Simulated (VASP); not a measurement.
Set up this calculation in VASP 6.6.1, as the native input.

```
Task                   : electric field gradients
Functional             : r2SCAN
Potentials or basis    : VASP PAW PBE potentials, release 64 (Pd_sv_GW)
Cutoff                 : 510 eV
k mesh                 : 10 × 10 × 10
Occupations            : fermi-dirac, width 0.05 eV
Spin                   : no spin polarisation
Dipole correction      : no
Further INCAR settings : ALGO = Normal; EDIFF = 1e-08; NBANDS = 25
```

Crystal: Pd.

```xyz
2
Lattice="0.0000 2.6784 2.6784 2.6784 0.0000 2.6784 2.6784 2.6784 0.0000" Properties=species:S:1:pos:R:3 pbc="T T T"
Pd   -0.5089   -0.8303   -0.8303
Pd    0.5089    0.8303    0.8303
```

This cell differs from its parent crystal: shortest bond scaled by 0.76.

These files were run (other wordings do the same):

POSCAR

```
Pd
1.0
    0.0000000000      2.6784289448      2.6784289448
    2.6784289448      0.0000000000      2.6784289448
    2.6784289448      2.6784289448      0.0000000000
Pd
2
Direct
   -0.2150000000     -0.0950000000     -0.0950000000
    0.2150000000      0.0950000000      0.0950000000
```

INCAR.step1

```
PREC     = Accurate       # precision mode
ENCUT    = 510            # plane-wave cutoff, eV
ISMEAR   = -1             # smearing method
SIGMA    = 0.05           # smearing width, eV
LREAL    = F              # projectors in reciprocal space
LASPH    = T              # aspherical terms in the spheres
NELM     = 120            # most SCF steps
NBANDS   = 25             # bands
GGA      = PE             # functional
ALGO     = Normal         # electronic algorithm
EDIFF    = 1E-5           # SCF threshold, eV
LWAVE    = T              # write WAVECAR
LCHARG   = F              # write CHGCAR
GGA_COMPAT= F
```

INCAR.step2

```
PREC     = Accurate       # precision mode
ENCUT    = 510            # plane-wave cutoff, eV
EDIFF    = 1E-8           # SCF threshold, eV
ISMEAR   = -1             # smearing method
SIGMA    = 0.05           # smearing width, eV
LREAL    = F              # projectors in reciprocal space
LASPH    = T              # aspherical terms in the spheres
NELM     = 120            # most SCF steps
ALGO     = Normal         # electronic algorithm
ISIF     = 2              # what is computed and relaxed
LWAVE    = F              # write WAVECAR
LCHARG   = F              # write CHGCAR
METAGGA  = R2SCAN         # meta-GGA
LMIXTAU  = T            
LEFG     = T            
NBANDS   = 25             # bands
ISTART   = 1            
GGA_COMPAT= F
```

KPOINTS

```
regular mesh
0
Gamma
  10 10 10
```

Potentials or basis: VASP PAW PBE potentials, release 64 (Pd_sv_GW).

Launch:

```bash
$ cat potpaw_PBE.64/Pd_sv_GW/POTCAR > POTCAR
$ cp INCAR.step1 INCAR
$ mpirun -np 1 vasp_std > vasp.out
$ cp INCAR.step2 INCAR
$ mpirun -np 1 vasp_std > vasp.out
```

Results of the run:

```yaml
Pressure: 81.4 GPa
Largest_force: 34.291 eV/Å
Band_gap_on_the_k_mesh: zero (bands 18 and 19 overlap by 1.73 eV)
Largest_electric_field_gradient_by_atom: Pd +288.4 V/Å²
```

Caveat: the cell differs from its parent crystal (shortest bond scaled by 0.76); atoms lie so close that the PAW spheres overlap strongly, which falsifies energies and pressures; the cell stands under pressure; without QUAD_EFG the Cq values of the log hold for a quadrupole moment of 1 mb, not for the nuclei; the PAW data sets were made with another functional, which shifts forces and pressure a little.

Wall time 14 min on 1 thread of AMD EPYC 7R43 64-Core Processor (Zen 3), with other jobs on the host, peak memory 0.21 GiB.
